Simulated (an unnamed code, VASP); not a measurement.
# Cd in VASP and in the unnamed code

The input INCAR:

```
ALGO     = Normal         # electronic algorithm
EDIFF    = 1E-6           # SCF threshold, eV
ENCUT    = 500            # plane-wave cutoff, eV
GGA      = PE             # functional
GGA_COMPAT= False        
ISIF     = 2              # what is computed and relaxed
ISMEAR   = 0              # smearing method
LASPH    = True           # aspherical terms in the spheres
LCHARG   = False          # write CHGCAR
LREAL    = False          # projectors in reciprocal space
LWAVE    = False          # write WAVECAR
NBANDS   = 19             # bands
NELM     = 120            # most SCF steps
PREC     = Accurate       # precision mode
SIGMA    = 0.15           # smearing width, eV
```

KPOINTS

```
k-points
0
Gamma
  18 18 8
```

File POSCAR:

```
Cd
1.0
    2.9044006954      0.0000000000      0.0000000000
   -1.4522003477      2.5152847850      0.0000000000
    0.0000000000      0.0000000000      5.6176500000
Cd
2
Direct
    0.3333333333      0.6666666667      0.2500000000
    0.6666666667      0.3333333333      0.7500000000
```

Input for the unnamed code:

```yaml
crystal:
  lattice:
    - [2.9044006954, 0.0, 0.0]
    - [-1.4522003477, 2.515284785, 0.0]
    - [0.0, 0.0, 5.61765]
  atoms:
    - { symbol: Cd, position: [0.3333333333, 0.6666666667, 0.25] }
    - { symbol: Cd, position: [0.6666666667, 0.3333333333, 0.75] }
basis:
  ecutwfc: 420
kpoints:
  mp_grid: { grid: [18, 18, 8] }
hamiltonian:
  xc: pbe
scf:
  occupations: { method: gaussian, width: 0.15 }
output:
  forces: true
  stress: true
  eigenvalues: true
```

Change from the starting cell: strain -0.025 along x and y, +0.000 along z, atoms carried along.

Alike in both runs: task single point; functional PBE; k mesh 18 × 18 × 8; occupations gaussian, width 0.15 eV; no spin polarisation.

|  | VASP | unnamed code |
| --- | --- | --- |
| version | VASP 6.6.1 | unnamed code |
| potentials or method | VASP PAW PBE potentials, release 64 (Cd) | scalar-relativistic, plane waves, PAW |
| plane-wave cutoff (eV) | 500 | 420 |
| valence electrons in the cell | 24 | 40 |

The unnamed code gave:

| Quantity | Value |
| --- | --- |
| gap on the k mesh at the Fermi level (eV) | none |
| pressure (GPa) | 7.0 |
| traceless stress, the component that is largest in VASP (GPa) | -2.28 |

Task: Estimate VASP's values.

Result: gap on the k mesh at the Fermi level (eV): none; pressure (GPa): 7.5; traceless stress, the component that is largest in VASP (GPa): -2.50.

A gap of «none» marks a metal or a gap that the smearing closes. VASP's potentials hold 24 valence electrons a cell and the unnamed code's 40, so a difference there can come from the potentials and not from the codes.

How long it took:

|  | VASP | unnamed code |
| --- | --- | --- |
| wall time | not given | 5.8 s |
| run on | 1 core | 1 thread |
| processor | Intel Xeon Platinum 8488C (Sapphire Rapids) | Arm Neoverse V2 |
| launch command | `mpirun -np 1 vasp_std > vasp.out` | `dft run input.yaml --threads 1 --pin off --max-ram 2560MiB --backend cpu --events-out ev --progress --plain --runs-dir out` |

Each time is that of a single run on a host shared with other jobs, which can slow it. A time includes anything else that the run computed. The unnamed code was a development build.
